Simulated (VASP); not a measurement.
# SrC2 (I4/mmm) in VASP: a series of runs, part 2 of 2

VASP 6.6.1. Earlier steps stand in the parts before.

**3. Single point, LDA (11.45 Å³/atom)**

The input, INCAR:

```
SYSTEM = SrC2
PREC = Accurate
ENCUT = 520
EDIFF = 1E-6
ISMEAR = -1
SIGMA = 0.05
LREAL = .False.
LASPH = .True.
NELM = 60
ALGO = Normal
ISIF = 2
LWAVE = .False.
LCHARG = .False.
GGA = CA
NBANDS = 16
```

The input, KPOINTS:

```
regular mesh
0
Gamma
  12 12 12
  0 0 0
```

The input, POSCAR:

```
SrC2
1.0
   -1.6948643132      1.6948643132      2.9903036955
    1.6948643132     -1.6948643132      2.9903036955
    1.6948643132      1.6948643132     -2.9903036955
Sr C
1 2
Direct
    0.0000000000      0.0000000000      0.0000000000
    0.3969649386      0.3969649386      0.0000000000
    0.6030350614      0.6030350614      0.0000000000
```

Potentials or basis: VASP PAW LDA potentials, release 64 (Sr_sv, C).

Run with:

```bash
$ cat potpaw_LDA.64/Sr_sv/POTCAR potpaw_LDA.64/C/POTCAR > POTCAR
$ mpirun -np 1 vasp_std > vasp.out
```

OUTCAR:

```text
SYSTEM = SrC2
   PREC = Accurate
   ENCUT = 520
   EDIFF = 1E-6
   ISMEAR = -1
   LREAL = .False.
   LASPH = .True.
   NELM = 60
   ISIF = 2
   GGA = CA

 ion  position               nearest neighbor table
   1  0.000  0.000  0.000-   2 2.37   3 2.37   3 2.47   2 2.47   3 2.47   3 2.47   3 2.47   2 2.47
                             2 2.47   2 2.47
   2  0.397  0.397  0.000-   3 1.23   1 2.37   1 2.47   1 2.47   1 2.47   1 2.47
   3  0.603  0.603  0.000-   2 1.23   1 2.37   1 2.47   1 2.47   1 2.47   1 2.47

  LATTYP: Found a body centered tetragonal cell.
 ALAT       =     3.3897286264
 C/A-ratio  =     1.7643322077

  Lattice vectors:

 A1 = (  -1.6948643132,   1.6948643132,   2.9903036955)
 A2 = (   1.6948643132,  -1.6948643132,   2.9903036955)
 A3 = (   1.6948643132,   1.6948643132,  -2.9903036955)

Analysis of symmetry for initial positions (statically):
=====================================================================
 Subroutine PRICEL returns:
 Original cell was already a primitive cell.

 Routine SETGRP: Setting up the symmetry group for a
 body centered tetragonal supercell.

[... 171 lines left out ...]
 cond. band min:       3.9859760061   @ k =   0.2500   0.2500   0.2500
 fundamental gap:      0.0270003709
 Fermi energy:         3.9773256600

 k-point     1 :       0.0000    0.0000    0.0000
  band No.  band energies     occupation
      1     -27.7865      2.00000
      2      -9.8137      2.00000
      3      -9.8137      2.00000
      4      -9.7739      2.00000
      5      -9.7084      2.00000
      6       0.0155      2.00000
[... 433 lines left out ...]
      3     -10.0602      2.00000
      4     -10.0290      2.00000
      5      -7.3318      2.00000
      6      -0.6939      2.00000
[... 8 lines left out ...]
     15      16.0920      0.00000
     16      16.4434      0.00000

 [... further k-points ...]

------------------------ aborting loop because EDIFF is reached ----------------------------------------

  FORCE on cell =-STRESS in cart. coord.  units (eV):
  Direction    XX          YY          ZZ          XY          YZ          ZX
  --------------------------------------------------------------------------------------
  -------------------------------------------------------------------------------------
  Total       13.7450879     13.7450879     13.9211894      0.0000000     -0.0000000      0.0000000
  in kB      640.9334585    640.9334585    649.1450725      0.0000000     -0.0000000      0.0000000
  external PRESSURE =     643.6706632 kB  Pullay stress =       0.0000000 kB

 VOLUME and BASIS-vectors are now :
 -----------------------------------------------------------------------------
  energy-cutoff  :      520.00
  volume of cell :       34.36
      direct lattice vectors                 reciprocal lattice vectors
    -1.694864313  1.694864313  2.990303696     0.000000000  0.295008867  0.167207097
     1.694864313 -1.694864313  2.990303696     0.295008867  0.000000000  0.167207097
     1.694864313  1.694864313 -2.990303696     0.295008867  0.295008867  0.000000000

 POSITION                                       TOTAL-FORCE (eV/Angst)
 -----------------------------------------------------------------------------------
      0.00000      0.00000      0.00000        -0.000000     -0.000000     -0.000000
      0.00000      0.00000      2.37409        -0.000000     -0.000000     -0.133115
      0.00000      0.00000      3.60652         0.000000      0.000000      0.133115
 -----------------------------------------------------------------------------------
    total drift:                                0.000000      0.000000      0.000000

  FREE ENERGIE OF THE ION-ELECTRON SYSTEM (eV)
  ---------------------------------------------------
  free  energy   TOTEN  =       -19.1124968581 eV

  energy  without entropy=      -19.1053750586  energy(sigma->0) =      -19.10893596
```

OSZICAR:

```text
N       E                     dE             d eps       ncg     rms          rms(c)
DAV:   1     0.644485594856E+02    0.64449E+02   -0.96375E+03  5216   0.111E+03
DAV:   2    -0.194141776684E+02   -0.83863E+02   -0.79019E+02  7064   0.226E+02
DAV:   3    -0.222365843762E+02   -0.28224E+01   -0.28157E+01  7288   0.369E+01
DAV:   4    -0.223030144213E+02   -0.66430E-01   -0.66415E-01  7216   0.507E+00
DAV:   5    -0.223043018398E+02   -0.12874E-02   -0.12874E-02  7376   0.538E-01    0.424E+01
DAV:   6    -0.193962227212E+02    0.29081E+01   -0.48554E+00  5552   0.153E+01    0.348E+01
DAV:   7    -0.191619328643E+02    0.23429E+00   -0.23074E+00  6808   0.101E+01    0.104E+01
DAV:   8    -0.191150745598E+02    0.46858E-01   -0.41429E-01  6024   0.453E+00    0.140E+00
DAV:   9    -0.191126314805E+02    0.24431E-02   -0.23133E-02  6344   0.113E+00    0.415E-01
DAV:  10    -0.191125730560E+02    0.58425E-04   -0.11958E-03  7184   0.247E-01    0.161E-01
DAV:  11    -0.191125617971E+02    0.11259E-04   -0.82339E-04  6280   0.200E-01    0.101E-01
DAV:  12    -0.191124962179E+02    0.65579E-04   -0.28938E-04  5888   0.119E-01    0.220E-02
DAV:  13    -0.191124968581E+02   -0.64020E-06   -0.93596E-06  6552   0.234E-02
   1 F= -.19112497E+02 E0= -.19108936E+02  d E =-.712180E-02
```

stdout:

```text
POSCAR found type information on POSCAR SrC
 POSCAR found :  2 types and       3 ions
 scaLAPACK will be used
 LDA part: xc-table for (Slater(with rela. corr.)+CA(PZ))
 , standard interpolation
 POSCAR, INCAR and KPOINTS ok, starting setup
 FFT: planning ... GRIDC
 FFT: planning ... GRID_SOFT
 FFT: planning ... GRID
 WAVECAR not read
 entering main loop
```

Wall time 60 s (1 thread of Intel Xeon Platinum 8488C (Sapphire Rapids), shared host); peak memory 0.21 GiB.

Results:

```
Free energy            : -19.1125 eV
Pressure               : 64.4 GPa
Largest force          : 0.133 eV/Å
Band gap on the k mesh : zero (bands 9 and 10 overlap by 0.87 eV)
```

Forces on the atoms (eV/Å):
```
Sr   0.000  0.000  0.000
C    0.000  0.000 -0.133
C    0.000  0.000  0.133
```

Stress tensor (GPa, compression positive):
```
64.09  0.00  0.00
 0.00 64.09  0.00
 0.00  0.00 64.91
```

Caveat: the cell stands under pressure.

**4. Single point, LDA (13.36 Å³/atom)**

This run uses another cell than the first one, of 13.36 Å³/atom.

The input, INCAR:

```
PREC = Accurate
ENCUT = 520
EDIFF = 1E-6
ISMEAR = -1
SIGMA = 0.05
LREAL = F
LASPH = T
NELM = 80
ALGO = Normal
ISIF = 2
LWAVE = F
LCHARG = F
GGA = CA
NBANDS = 16
```

The input, KPOINTS:

```
regular mesh
0
Gamma
  12 12 12
```

The input, POSCAR:

```
SrC2
1.0
   -1.7924386806      1.7924386806      3.1192008689
    1.7924386806     -1.7924386806      3.1192008689
    1.7924386806      1.7924386806     -3.1192008689
Sr C
1 2
Direct
    0.0000000000      0.0000000000      0.0000000000
    0.4008310308      0.4008310308      0.0000000000
    0.5991689692      0.5991689692      0.0000000000
```

Run with:

```bash
$ cat potpaw_LDA.64/Sr_sv/POTCAR potpaw_LDA.64/C/POTCAR > POTCAR
$ mpirun -np 1 vasp_std > vasp.out
```

It took 68 s on 1 thread of Intel Xeon Platinum 8488C (Sapphire Rapids), shared host; peak memory 0.23 GiB.

Results (log left out):

* Free energy: -20.7598 eV
* Pressure: 31.3 GPa
* Largest force: 0.104 eV/Å
* Band gap on the k mesh: zero (bands 9 and 10 overlap by 0.10 eV)

Forces in eV/Å, atoms in the order of the input:
```
Sr   0.000  0.000  0.000
C    0.000  0.000 -0.104
C    0.000  0.000  0.104
```

Stress tensor (GPa, compression positive):
```
31.08  0.00  0.00
 0.00 31.08  0.00
 0.00  0.00 31.83
```

Levels at points of the mesh, in eV from the Fermi level:
| k point | band 6 | band 7 | band 8 | band 9 | band 10 | band 11 | band 12 | band 13 |
| --- | --- | --- | --- | --- | --- | --- | --- | --- |
| (0.00, 0.00, 0.00) | -3.41 | -2.33 | -1.07 | -1.07 | 2.55 | 2.55 | 3.93 | 6.82 |
| (0.50, 0.00, 0.00) | -4.97 | -3.15 | -2.77 | -0.51 | 4.54 | 5.64 | 7.43 | 8.15 |
| (0.50, 0.50, 0.00) | -2.83 | -2.01 | -1.45 | -1.18 | -0.16 | 5.41 | 9.15 | 10.58 |
| (0.50, 0.50, 0.50) | -3.84 | -1.47 | -1.47 | -0.22 | 2.39 | 6.79 | 6.79 | 8.42 |

Caveat: the cell stands under pressure.

The gap in the log of VASP goes by the Fermi energy; the results here count the filled bands.